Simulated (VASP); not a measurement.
# TbO (Cmcm) in VASP: further runs

Runs on TbO. Level: PBE. Tasks: single point.

Program: VASP 6.6.1. These are calculated values, not measurements. Logs are shortened: lines on timing, memory, paths and dates and some standing lists are left out, and cuts for length are marked.

### Step 1. The cell of the first run

Symmetry: Cmcm, No. 63, orthorhombic system. The conventional cell has a = 3.267 Å, b = 13.142 Å, c = 3.254 Å, α = 90.00°, β = 90.00°, γ = 90.00°. Within 3.1 Å of Tb (site symmetry m2m) lie 5 O at 2.36 to 2.37 Å. O (site symmetry m2m) has 5 Tb at 2.36 to 2.37 Å and 4 O at 2.93 Å within 3.1 Å.

The cell was generated, and may not be a known phase.

### Step 2. Single point, PBE

INCAR

```
ALGO = Normal
EDIFF = 1E-6
ENCUT = 600
GGA = PE
GGA_COMPAT = False
ISIF = 2
ISMEAR = 0
LASPH = True
LCHARG = False
LMAXMIX = 6
LREAL = False
LWAVE = False
NBANDS = 23
NELM = 200
PREC = Accurate
SIGMA = 0.1
```

KPOINTS

```
k-points
0
Gamma
  4 4 4
```

POSCAR

```
TbO
1.0
    1.6335776933     -6.5708976510      0.0000000000
    1.6335776933      6.5708976510      0.0000000000
    0.0000000000      0.0000000000      3.2536210186
Tb O
2 2
Direct
    0.1394703415      0.8605296585      0.7500000000
    0.8605296585      0.1394703415      0.2500000000
    0.3190886683      0.6809113317      0.7500000000
    0.6809113317      0.3190886683      0.2500000000
```

Potentials or basis: VASP PAW PBE potentials, release 64 (Tb_3, O), 4f in core.

On the command line:

```console
cat potpaw_PBE.64/Tb_3/POTCAR potpaw_PBE.64/O/POTCAR > POTCAR
mpirun -np 1 vasp_std > vasp.out
```

OUTCAR:

```text
EDIFF = 1E-6
   ENCUT = 600
   GGA = PE
   ISIF = 2
   ISMEAR = 0
   LASPH = True
   LREAL = False
   NELM = 200
   PREC = Accurate

 ion  position               nearest neighbor table
   1  0.139  0.861  0.750-   3 2.36   4 2.37   4 2.37   4 2.37   4 2.37   2 3.71   2 3.71   2 3.71
                             2 3.71
   2  0.861  0.139  0.250-   4 2.36   3 2.37   3 2.37   3 2.37   3 2.37   1 3.71   1 3.71   1 3.71
                             1 3.71
   3  0.319  0.681  0.750-   1 2.36   2 2.37   2 2.37   2 2.37   2 2.37
   4  0.681  0.319  0.250-   2 2.36   1 2.37   1 2.37   1 2.37   1 2.37

  LATTYP: Found a base centered orthorhombic cell.
 ALAT       =     3.2671553866
 B/A-ratio  =     4.0223967785
 C/A-ratio  =     0.9958574459

  Lattice vectors:

 A1 = (   1.6335776933,  -6.5708976510,   0.0000000000)
 A2 = (   1.6335776933,   6.5708976510,   0.0000000000)
 A3 = (   0.0000000000,   0.0000000000,   3.2536210186)

Analysis of symmetry for initial positions (statically):
=====================================================================
 Subroutine PRICEL returns:
 Original cell was already a primitive cell.

 Routine SETGRP: Setting up the symmetry group for a
 base centered orthorhombic supercell.

 Subroutine GETGRP returns: Found  8 space group operations
 (whereof  4 operations were pure point group operations)
 out of a pool of  8 trial point group operations.

The static configuration has the point symmetry C_2h.
 The point group associated with its full space group is D_2h.

Analysis of symmetry for dynamics (positions and initial velocities):
=====================================================================
 Subroutine PRICEL returns:
 Original cell was already a primitive cell.

 Routine SETGRP: Setting up the symmetry group for a
 base centered orthorhombic supercell.

 Subroutine GETGRP returns: Found  8 space group operations
 (whereof  4 operations were pure point group operations)
 out of a pool of  8 trial point group operations.

The dynamic configuration has the point symmetry C_2h.
 The point group associated with its full space group is D_2h.

 Subroutine INISYM returns: Found  8 space group operations
 (whereof  4 operations are pure point group operations),
 and found     1 'primitive' translations

----------------------------------------------------------------------------------------

                                     Primitive cell

  volume of cell :      69.8492

  direct lattice vectors                    reciprocal lattice vectors
     1.633577693 -6.570897651  0.000000000     0.306076657 -0.076093104  0.000000000
     1.633577693  6.570897651  0.000000000     0.306076657  0.076093104  0.000000000
     0.000000000  0.000000000  3.253621019     0.000000000  0.000000000  0.307349871

  length of vectors
     6.770913677  6.770913677  3.253621019     0.315393533  0.315393533  0.307349871

  position of ions in fractional coordinates (direct lattice)
     0.139470342  0.860529658  0.750000000
     0.860529658  0.139470342  0.250000000
     0.319088668  0.680911332  0.750000000
     0.680911332  0.319088668  0.250000000

  ion indices of the primitive-cell ions
   primitive index   ion index
                 1           1
                 2           2
                 3           3
                 4           4

----------------------------------------------------------------------------------------

 KPOINTS: k-points

Automatic generation of k-mesh.
 Grid dimensions read from file:
 generate k-points for:    4    4    4

 Generating k-lattice:

  Cartesian coordinates                     Fractional coordinates (reciprocal lattice)
     0.076519164 -0.019023276  0.000000000     0.250000000 -0.000000000  0.000000000
     0.076519164  0.019023276  0.000000000    -0.000000000  0.250000000  0.000000000
     0.000000000  0.000000000  0.076837468     0.000000000  0.000000000  0.250000000

  Length of vectors
     0.078848383  0.078848383  0.076837468

  Shift w.r.t. Gamma in fractional coordinates (k-lattice)
     0.000000000  0.000000000  0.000000000

 Subroutine IBZKPT returns following result:
 ===========================================

 Found     21 irreducible k-points:

 Following reciprocal coordinates:
            Coordinates               Weight
  0.000000  0.000000  0.000000      1.000000
  0.250000 -0.000000  0.000000      4.000000
  0.500000 -0.000000  0.000000      2.000000
  0.250000  0.250000  0.000000      2.000000
  0.500000  0.250000  0.000000      4.000000
 -0.250000  0.250000  0.000000      2.000000
[... 13 lines left out ...]
 -0.250000  0.250000  0.500000      2.000000
  0.500000  0.500000  0.500000      1.000000
   k-points           NKPTS =     21   k-points in BZ     NKDIM =     21   number of bands    NBANDS=     23
   number of dos      NEDOS =    301   number of ions     NIONS =      4
   total plane-waves  NPLWV =  81648
   dimension x,y,z NGX =    54 NGY =   54 NGZ =   28
   dimension x,y,z NGXF=   108 NGYF=  108 NGZF=   56
   ions per type =               2   2
   NGX,Y,Z   is equivalent  to a cutoff of  13.26, 13.26, 14.31 a.u.
   NGXF,Y,Z  is equivalent  to a cutoff of  26.52, 26.52, 28.61 a.u.
 SYSTEM =  unknown system
   PREC   = accura    normal or accurate (medium, high low for compatibility)
   ISTART =      0    job   : 0-new  1-cont  2-samecut
   ICHARG =      2    charge: 1-file 2-atom 10-const
   ISPIN  =      1    spin polarized calculation?
   LNONCOLLINEAR =      F non collinear calculations
   LSORBIT =      F    spin-orbit coupling
   LASPH  =      T    aspherical Exc in radial PAW
   ENCUT  =  600.0 eV  44.10 Ry    6.64 a.u.  13.52 13.52  6.50*2*pi/ulx,y,z
   NELM   =    200;   NELMIN=  2; NELMDL= -5     # of ELM steps
   EDIFF  = 0.1E-05   stopping-criterion for ELM
   LREAL  =      F    real-space projection
   EDIFFG = 0.1E-04   stopping-criterion for IOM
   NSW    =      0    number of steps for IOM
   IBRION =     -1    ionic relax: 0-MD 1-quasi-New 2-CG
   NFREE  =      0    steps in history (QN), initial steepest desc. (CG)
   ISIF   =      2    stress and relaxation
   ISYM   =      2    0-nonsym 1-usesym 2-fastsym
   POTIM  = 0.5000    time-step for ionic-motion
   TEBEG  =    0.0;   TEEND  =   0.0 temperature during run
   PSTRESS=    0.0 pullay stress
   NELECT =      30.0000    total number of electrons
   NUPDOWN=      -1.0000    fix difference up-down
   EMIN   =  10.00;   EMAX   =-10.00  energy-range for DOS
   EFERMI =   0.00;   METHOD = LEGACY
   ISMEAR =     0;   SIGMA  =   0.10  broadening in eV -4-tet -1-fermi 0-gaus
   EFERMI_NEDOS =   21; number of points for ismear=-14 and -15
   IALGO  =     38    algorithm
   IMIX   =      4    mixing-type and parameters
     AMIX     =   0.40;   BMIX     =  1.00
     AMIX_MAG =   1.60;   BMIX_MAG =  1.00
  volume/ion in A,a.u.               =      17.46       117.84
  Fermi-wavevector in a.u.,A,eV,Ry     =   1.235174  2.334140 20.757790  1.525654
  Thomas-Fermi vector in A             =   2.369834
   LORBIT       =      0    0 simple, 1 ext, 2 COOP (PROOUT), +10 PAW based schemes
   GGA     = PE    functional components
   LHFCALC =     F    Hartree Fock is set to
   AEXX    =    0.0000 exact exchange contribution
   IVDW    =     0    specifies the selected vdW correction
   LEPSILON=     F    determine dielectric tensor
   LRPA    =     F    only Hartree local field effects (RPA)
 non-spin polarized calculation
 Gauss-broadening in eV      SIGMA  =   0.10
  energy-cutoff  :      600.00
  volume of cell :       69.85
 maximum number of plane-waves:      2358
   NGX = 27   NGY = 27   NGZ = 13

 number of electron      30.0000000 magnetization

 Free energy of the ion-electron system (eV)
  ---------------------------------------------------
  ext. energy  EPLUGINS =         0.00000000
  ---------------------------------------------------
  free energy    TOTEN  =       -30.06810914 eV

  energy without entropy =      -30.05517849  energy(sigma->0) =      -30.06164381

 E-fermi :   4.9613     XC(G=0): -10.5191

 val. band max:        4.9154291744   @ k =   0.2500  -0.0000   0.5000
 cond. band min:       5.0275436511   @ k =   0.5000   0.2500   0.0000
 fundamental gap:      0.1121144767
 Fermi energy:         4.9612981612

 k-point     1 :       0.0000    0.0000    0.0000
  band No.  band energies     occupation
      1     -19.1834      2.00000
      2     -18.3209      2.00000
      3     -18.2972      2.00000
      4     -18.2739      2.00000
      5     -18.2167      2.00000
      6     -18.1771      2.00000
[... 15 lines left out ...]
     22       9.1589      0.00000
     23       9.5230      0.00000

 k-point     2 :       0.2500   -0.0000    0.0000
  band No.  band energies     occupation
      1     -19.3642      2.00000
      2     -19.1073      2.00000
      3     -18.6047      2.00000
      4     -18.3246      2.00000
      5     -18.1923      2.00000
      6     -18.1230      2.00000
[... 15 lines left out ...]
     22       9.4537      0.00000
     23       9.4792      0.00000

 k-point     3 :       0.5000   -0.0000    0.0000
  band No.  band energies     occupation
      1     -19.7648      2.00000
      2     -19.7567      2.00000
      3     -18.4999      2.00000
      4     -18.4218      2.00000
      5     -18.0931      2.00000
      6     -18.0835      2.00000
[... 15 lines left out ...]
     22       9.5001      0.00000
     23      11.2018      0.00000

 k-point     4 :       0.2500    0.2500    0.0000
  band No.  band energies     occupation
      1     -19.7685      2.00000
      2     -19.7530      2.00000
      3     -18.5012      2.00000
      4     -18.4207      2.00000
      5     -18.0931      2.00000
      6     -18.0835      2.00000
[... 15 lines left out ...]
     22       9.8607      0.00000
     23      10.0574      0.00000

 k-point     5 :       0.5000    0.2500    0.0000
  band No.  band energies     occupation
      1     -19.3445      2.00000
      2     -19.1180      2.00000
      3     -18.5625      2.00000
      4     -18.3858      2.00000
      5     -18.1854      2.00000
      6     -18.1300      2.00000
[... 15 lines left out ...]
     22       9.0345      0.00000
     23       9.0656      0.00000

 k-point     6 :      -0.2500    0.2500    0.0000
  band No.  band energies     occupation
      1     -19.1498      2.00000
      2     -18.3688      2.00000
      3     -18.3008      2.00000
      4     -18.2691      2.00000
      5     -18.2130      2.00000
      6     -18.1820      2.00000
[... 15 lines left out ...]
     22       9.4971      0.00000
     23       9.6282      0.00000

 k-point     7 :       0.5000    0.5000    0.0000
  band No.  band energies     occupation
      1     -19.1119      2.00000
      2     -18.4208      2.00000
      3     -18.3041      2.00000
      4     -18.2637      2.00000
      5     -18.2096      2.00000
      6     -18.1875      2.00000
[... 275 lines left out ...]
     22       9.9105      0.00000
     23      12.0916      0.00000

 k-point    18 :       0.2500    0.2500    0.5000
  band No.  band energies     occupation
      1     -19.1023      2.00000
      2     -19.1023      2.00000
      3     -18.9551      2.00000
      4     -18.9551      2.00000
      5     -18.4717      2.00000
      6     -18.4717      2.00000
[... 15 lines left out ...]
     22      10.1518      0.00000
     23      12.0917      0.00000

 k-point    19 :       0.5000    0.2500    0.5000
  band No.  band energies     occupation
      1     -19.4556      2.00000
      2     -19.4556      2.00000
      3     -18.5878      2.00000
      4     -18.5878      2.00000
      5     -18.4285      2.00000
      6     -18.4285      2.00000
[... 15 lines left out ...]
     22       9.7988      0.00000
     23      10.2527      0.00000

 k-point    20 :      -0.2500    0.2500    0.5000
  band No.  band energies     occupation
      1     -19.7552      2.00000
      2     -19.7552      2.00000
      3     -18.4564      2.00000
      4     -18.4564      2.00000
      5     -18.1149      2.00000
      6     -18.1149      2.00000
[... 15 lines left out ...]
     22       9.0415      0.00000
     23      11.3633      0.00000

 k-point    21 :       0.5000    0.5000    0.5000
  band No.  band energies     occupation
      1     -19.7637      2.00000
      2     -19.7637      2.00000
      3     -18.4434      2.00000
      4     -18.4434      2.00000
      5     -18.1149      2.00000
      6     -18.1149      2.00000
[... 15 lines left out ...]
     22       8.9862      0.00000
     23      10.3530      0.00000

------------------------ aborting loop because EDIFF is reached ----------------------------------------

  FORCE on cell =-STRESS in cart. coord.  units (eV):
  Direction    XX          YY          ZZ          XY          YZ          ZX
  --------------------------------------------------------------------------------------
  -------------------------------------------------------------------------------------
  Total        0.2360330      0.2850154      0.2506759      0.0000000      0.0000000      0.0000000
  in kB        5.4140448      6.5375861      5.7499185      0.0000000      0.0000000      0.0000000
  external PRESSURE =       5.9005165 kB  Pullay stress =       0.0000000 kB

 VOLUME and BASIS-vectors are now :
 -----------------------------------------------------------------------------
  energy-cutoff  :      600.00
  volume of cell :       69.85
      direct lattice vectors                 reciprocal lattice vectors
     1.633577693 -6.570897651  0.000000000     0.306076657 -0.076093104  0.000000000
     1.633577693  6.570897651  0.000000000     0.306076657  0.076093104  0.000000000
     0.000000000  0.000000000  3.253621019     0.000000000  0.000000000  0.307349871

 POSITION                                       TOTAL-FORCE (eV/Angst)
 -----------------------------------------------------------------------------------
      1.63358      4.73801      2.44022         0.000000      0.086713     -0.000000
      1.63358     -4.73801      0.81341         0.000000     -0.086713     -0.000000
      1.63358      2.37750      2.44022         0.000000     -0.033717      0.000000
      1.63358     -2.37750      0.81341         0.000000      0.033717     -0.000000
 -----------------------------------------------------------------------------------
    total drift:                                0.000000      0.000000     -0.000000

  FREE ENERGIE OF THE ION-ELECTRON SYSTEM (eV)
  ---------------------------------------------------
  free  energy   TOTEN  =       -30.0681091350 eV

  energy  without entropy=      -30.0551784933  energy(sigma->0) =      -30.06164381
```

Wall time 50 s (1 thread of AMD EPYC 9R45 (Zen 5), shared host); peak memory 0.25 GiB.

What came out:

```yaml
Free_energy: -30.0681 eV
Pressure: 0.6 GPa
Largest_force: 0.087 eV/Å
Band_gap_on_the_k_mesh: zero (bands 15 and 16 overlap by 2.56 eV)
```

Forces in eV/Å, atoms in the order of the input:
```
Tb   0.000  0.087  0.000
Tb   0.000 -0.087  0.000
O    0.000 -0.034  0.000
O    0.000  0.034  0.000
```

Stress tensor (GPa, compression positive):
```
0.54 0.00 0.00
0.00 0.65 0.00
0.00 0.00 0.57
```

Caveat: the k points lie up to 0.50 Å⁻¹ apart, too coarse for converged energies and pressures of a metal; spin-orbit coupling is left out, which moves the levels of the heavy elements; the 4f electrons are frozen in the core, so they carry no moment and show no levels; the run has no spin polarisation.

### Step 3. Single point, PBE

This run uses another cell than the first one, of 21.28 Å³/atom.

INCAR

```
SYSTEM = TbO
PREC = Accurate
ENCUT = 600
EDIFF = 1E-6
ISMEAR = 0
SIGMA = 0.1
LREAL = .FALSE.
LASPH = .TRUE.
NELM = 200
ALGO = Normal
ISIF = 2
LWAVE = .FALSE.
LCHARG = .FALSE.
GGA = PE
NBANDS = 23
GGA_COMPAT = .FALSE.
LMAXMIX = 6
```

KPOINTS

```
Automatic mesh
0
G
  4 4 4
  0 0 0
```

POSCAR

```
TbO
1.0
    2.1998145600     -5.1441620400      0.0000000000
    2.1998145600      5.1441620400      0.0000000000
    0.0000000000      0.0000000000      3.7613652000
Tb O
2 2
Direct
    0.1382600100      0.8617399900      0.7500000000
    0.8617399900      0.1382600100      0.2500000000
    0.4306510100      0.5693489900      0.7500000000
    0.5693489900      0.4306510100      0.2500000000
```

Potentials or basis: VASP PAW PBE potentials, release 64 (Tb_3, O), 4f in core.

On the command line:

```console
cat potpaw_PBE.64/Tb_3/POTCAR potpaw_PBE.64/O/POTCAR > POTCAR
mpirun -np 1 vasp_std > vasp.out
```

It took 53 s on 1 thread of AMD EPYC 9R45 (Zen 5), shared host; peak memory 0.23 GiB.

The run converged. Its results:

```
Free energy            : -22.5565 eV
Pressure               : -16.8 GPa
Largest force          : 3.177 eV/Å
Band gap on the k mesh : zero (bands 15 and 16 overlap by 1.05 eV)
```

Forces on the atoms (eV/Å):
```
Tb   0.000  0.414  0.000
Tb   0.000 -0.414  0.000
O    0.000  3.177  0.000
O    0.000 -3.177  0.000
```

Stress tensor (GPa, compression positive):
```
-36.60   0.00   0.00
  0.00  -9.67   0.00
  0.00   0.00  -4.18
```

Levels at points of the mesh, in eV from the Fermi level:
```csv
k point,band 12,band 13,band 14,band 15,band 16,band 17,band 18,band 19
"(0.00, 0.00, 0.00)",-2.49,-2.12,-1.79,-0.94,-0.68,1.16,1.25,1.78
"(0.50, 0.00, 0.00)",-3.10,-2.23,-1.07,-0.04,0.44,1.60,1.82,1.84
"(0.50, 0.50, 0.00)",-3.18,-2.00,-1.28,-0.67,-0.37,0.96,1.71,1.98
"(0.00, 0.00, 0.50)",-3.41,-1.71,-1.71,0.18,0.18,1.33,1.33,2.33
"(0.50, 0.00, 0.50)",-3.27,-1.39,-1.39,-0.11,-0.11,1.55,1.55,2.62
"(0.50, 0.50, 0.50)",-3.21,-1.19,-1.19,0.04,0.04,1.65,1.65,1.74
```

Caveat: the k points lie up to 0.42 Å⁻¹ apart, too coarse for converged energies and pressures of a metal; spin-orbit coupling is left out, which moves the levels of the heavy elements; the 4f electrons are frozen in the core, so they carry no moment and show no levels; the run has no spin polarisation; forces of over 1 eV/Å act on the atoms, so gaps and moduli don't describe the material at rest.

The gap in the log of VASP goes by the Fermi energy; the results here count the filled bands.